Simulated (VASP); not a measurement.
# MgO (Fm-3m) in VASP: single point with PBE

Aim: the single point of MgO with PBE.

Program: VASP 6.6.1. These are calculated values, not measurements. Logs are shortened: lines on timing, memory, paths and dates and some standing lists are left out, and cuts for length are marked.

**Measured values to compare with.**

“Electronic structure of alkaline earth and post-transition metal oxides”, 2009, arxiv:0908.1581 quotes, for a bulk crystal of MgO: band gap 7.83 eV.

How close the calculation comes is told below.

## Step 1: The cell of the first run

It takes space group Fm-3m (No. 225, cubic). The conventional cell has a = 4.252 Å, b = 4.252 Å, c = 4.252 Å, α = 90.00°, β = 90.00°, γ = 90.00°. Within 2.8 Å of Mg (site symmetry m-3m) lie 6 O at 2.13 Å. Within 2.8 Å of O (site symmetry m-3m) lie 6 Mg at 2.13 Å.

## Step 2: Single point, PBE

The input, INCAR:

```
ALGO = Normal
EDIFF = 1E-6
ENCUT = 840
GGA = PE
GGA_COMPAT = False
ISIF = 2
ISMEAR = 0
LASPH = True
LCHARG = False
LREAL = False
LWAVE = False
NBANDS = 15
NELM = 120
PREC = Accurate
SIGMA = 0.01
```

The input, KPOINTS:

```
k-points
0
Gamma
  8 8 8
```

The input, POSCAR:

```
MgO
1.0
    0.0000000000      2.1259264101      2.1259264101
    2.1259264101      0.0000000000      2.1259264101
    2.1259264101      2.1259264101      0.0000000000
Mg O
1 1
Direct
    0.0000000000      0.0000000000      0.0000000000
    0.5000000000      0.5000000000      0.5000000000
```

Potentials or basis: VASP PAW PBE potentials, release 64 (Mg_sv, O).

Launch:

```bash
$ cat potpaw_PBE.64/Mg_sv/POTCAR potpaw_PBE.64/O/POTCAR > POTCAR
$ mpirun -np 1 vasp_std > vasp.out
```

OUTCAR:

```text
EDIFF = 1E-6
   ENCUT = 840
   GGA = PE
   ISIF = 2
   ISMEAR = 0
   LASPH = True
   LREAL = False
   NELM = 120
   PREC = Accurate

 ion  position               nearest neighbor table
   1  0.000  0.000  0.000-   2 2.13   2 2.13   2 2.13   2 2.13   2 2.13   2 2.13
   2  0.500  0.500  0.500-   1 2.13   1 2.13   1 2.13   1 2.13   1 2.13   1 2.13

  LATTYP: Found a face centered cubic cell.
 ALAT       =     4.2518528202

  Lattice vectors:

 A1 = (   0.0000000000,   2.1259264101,   2.1259264101)
 A2 = (   2.1259264101,   0.0000000000,   2.1259264101)
 A3 = (   2.1259264101,   2.1259264101,   0.0000000000)

Analysis of symmetry for initial positions (statically):
=====================================================================
 Subroutine PRICEL returns:
 Original cell was already a primitive cell.

 Routine SETGRP: Setting up the symmetry group for a
 face centered cubic supercell.

 Subroutine GETGRP returns: Found 48 space group operations
 (whereof 48 operations were pure point group operations)
 out of a pool of 48 trial point group operations.

The static configuration has the point symmetry O_h .

Analysis of symmetry for dynamics (positions and initial velocities):
=====================================================================
 Subroutine PRICEL returns:
 Original cell was already a primitive cell.

 Routine SETGRP: Setting up the symmetry group for a
 face centered cubic supercell.

 Subroutine GETGRP returns: Found 48 space group operations
 (whereof 48 operations were pure point group operations)
 out of a pool of 48 trial point group operations.

The dynamic configuration has the point symmetry O_h .

 Subroutine INISYM returns: Found 48 space group operations
 (whereof 48 operations are pure point group operations),
 and found     1 'primitive' translations

----------------------------------------------------------------------------------------

                                     Primitive cell

  volume of cell :      19.2165

  direct lattice vectors                    reciprocal lattice vectors
     0.000000000  2.125926410  2.125926410    -0.235191584  0.235191584  0.235191584
     2.125926410  0.000000000  2.125926410     0.235191584 -0.235191584  0.235191584
     2.125926410  2.125926410  0.000000000     0.235191584  0.235191584 -0.235191584

  length of vectors
     3.006513962  3.006513962  3.006513962     0.407363773  0.407363773  0.407363773

  position of ions in fractional coordinates (direct lattice)
     0.000000000  0.000000000  0.000000000
     0.500000000  0.500000000  0.500000000

  ion indices of the primitive-cell ions
   primitive index   ion index
                 1           1
[... 87 lines left out ...]
   EFERMI =   0.00;   METHOD = LEGACY
   ISMEAR =     0;   SIGMA  =   0.01  broadening in eV -4-tet -1-fermi 0-gaus
   EFERMI_NEDOS =   21; number of points for ismear=-14 and -15
   IALGO  =     38    algorithm
   IMIX   =      4    mixing-type and parameters
     AMIX     =   0.40;   BMIX     =  1.00
     AMIX_MAG =   1.60;   BMIX_MAG =  1.00
  volume/ion in A,a.u.               =       9.61        64.84
  Fermi-wavevector in a.u.,A,eV,Ry     =   1.540127  2.910418 32.272909  2.371992
  Thomas-Fermi vector in A             =   2.646258
   LORBIT       =      0    0 simple, 1 ext, 2 COOP (PROOUT), +10 PAW based schemes
   GGA     = PE    functional components
   LHFCALC =     F    Hartree Fock is set to
   AEXX    =    0.0000 exact exchange contribution
   IVDW    =     0    specifies the selected vdW correction
   LEPSILON=     F    determine dielectric tensor
   LRPA    =     F    only Hartree local field effects (RPA)
 non-spin polarized calculation
 Gauss-broadening in eV      SIGMA  =   0.01
  energy-cutoff  :      840.00
  volume of cell :       19.22
 maximum number of plane-waves:      1072
   NGX = 15   NGY = 15   NGZ = 15

 number of electron      15.9999997 magnetization

 Free energy of the ion-electron system (eV)
  ---------------------------------------------------
  ext. energy  EPLUGINS =         0.00000000
  ---------------------------------------------------
  free energy    TOTEN  =       -11.88470876 eV

  energy without entropy =      -11.88470876  energy(sigma->0) =      -11.88470876

 E-fermi :   2.9805     XC(G=0): -11.2499

 val. band max:        2.7158115921   @ k =   0.0000   0.0000   0.0000
 cond. band min:       7.1866620071   @ k =   0.0000   0.0000   0.0000
 fundamental gap:      4.4708504150
 Fermi energy:         2.9804820142

 k-point     1 :       0.0000    0.0000    0.0000
  band No.  band energies     occupation
      1     -69.6512      2.00000
      2     -36.3792      2.00000
      3     -36.3792      2.00000
      4     -36.3792      2.00000
      5     -14.3917      2.00000
      6       2.7158      2.00000
      7       2.7158      2.00000
      8       2.7158      2.00000
      9       7.1867      0.00000
     10      18.3612      0.00000
     11      18.3612      0.00000
     12      18.3612      0.00000
     13      22.2001      0.00000
     14      23.9493      0.00000
[... 401 lines left out ...]
      2     -36.4441      2.00000
      3     -36.4061      2.00000
      4     -36.3937      2.00000
      5     -13.0203      2.00000
      6      -1.1639      2.00000
      7       0.8521      2.00000
      8       1.7673      2.00000
      9      12.1960      0.00000
     10      14.6504      0.00000
     11      15.9417      0.00000
     12      19.2929      0.00000
     13      22.9208      0.00000
     14      24.4333      0.00000
     15      28.4588      0.00000

 [... further k-points ...]

------------------------ aborting loop because EDIFF is reached ----------------------------------------

  FORCE on cell =-STRESS in cart. coord.  units (eV):
  Direction    XX          YY          ZZ          XY          YZ          ZX
  --------------------------------------------------------------------------------------
  -------------------------------------------------------------------------------------
  Total        0.0301256      0.0301256      0.0301256     -0.0000000     -0.0000000     -0.0000000
  in kB        2.5117246      2.5117246      2.5117246     -0.0000000     -0.0000000     -0.0000000
  external PRESSURE =       2.5117246 kB  Pullay stress =       0.0000000 kB

 VOLUME and BASIS-vectors are now :
 -----------------------------------------------------------------------------
  energy-cutoff  :      840.00
  volume of cell :       19.22
      direct lattice vectors                 reciprocal lattice vectors
     0.000000000  2.125926410  2.125926410    -0.235191584  0.235191584  0.235191584
     2.125926410  0.000000000  2.125926410     0.235191584 -0.235191584  0.235191584
     2.125926410  2.125926410  0.000000000     0.235191584  0.235191584 -0.235191584

 POSITION                                       TOTAL-FORCE (eV/Angst)
 -----------------------------------------------------------------------------------
      0.00000      0.00000      0.00000         0.000000      0.000000      0.000000
      2.12593      2.12593      2.12593        -0.000000     -0.000000     -0.000000
 -----------------------------------------------------------------------------------
    total drift:                                0.000000      0.000000      0.000000

  FREE ENERGIE OF THE ION-ELECTRON SYSTEM (eV)
  ---------------------------------------------------
  free  energy   TOTEN  =       -11.8847087621 eV

  energy  without entropy=      -11.8847087621  energy(sigma->0) =      -11.88470876
```

stdout:

```text
POSCAR found type information on POSCAR MgO
 POSCAR found :  2 types and       2 ions
 scaLAPACK will be used
 LDA part: xc-table for (Slater+PW92), standard interpolation
 POSCAR, INCAR and KPOINTS ok, starting setup
 FFT: planning ... GRIDC
 FFT: planning ... GRID_SOFT
 FFT: planning ... GRID
 WAVECAR not read
 entering main loop
```

Run time: 14 s. Hardware: 1 thread of AMD EPYC 7R13 (Zen 3), shared host; peak memory 0.13 GiB.

What came out:

| Property | Result |
| --- | --- |
| Free energy | -11.8847 eV |
| Pressure | 0.3 GPa |
| Band gap on the k mesh | 4.47 eV |

Levels at points of the mesh, in eV from the valence-band top:
| k point | band 6 | band 7 | band 8 | band 9 | band 10 | band 11 |
| --- | --- | --- | --- | --- | --- | --- |
| (0.00, 0.00, 0.00) | 0.00 | 0.00 | 0.00 | 4.47 | 15.65 | 15.65 |
| (0.50, 0.00, 0.00) | -4.49 | -0.62 | -0.62 | 7.73 | 12.30 | 16.04 |
| (0.50, 0.50, 0.00) | -3.94 | -1.30 | -1.30 | 9.09 | 9.70 | 12.81 |

## Step 3: How close it comes

Step 2. A measured gap of MgO is 7.83 eV (quoted in “Electronic structure of alkaline earth and post-transition metal oxides”, 2009, arxiv:0908.1581); the calculated 4.47 eV misses it by -3.36 eV. The value is that of PBE, without temperature or zero-point motion. Semilocal functionals fall short of measured gaps as a rule.
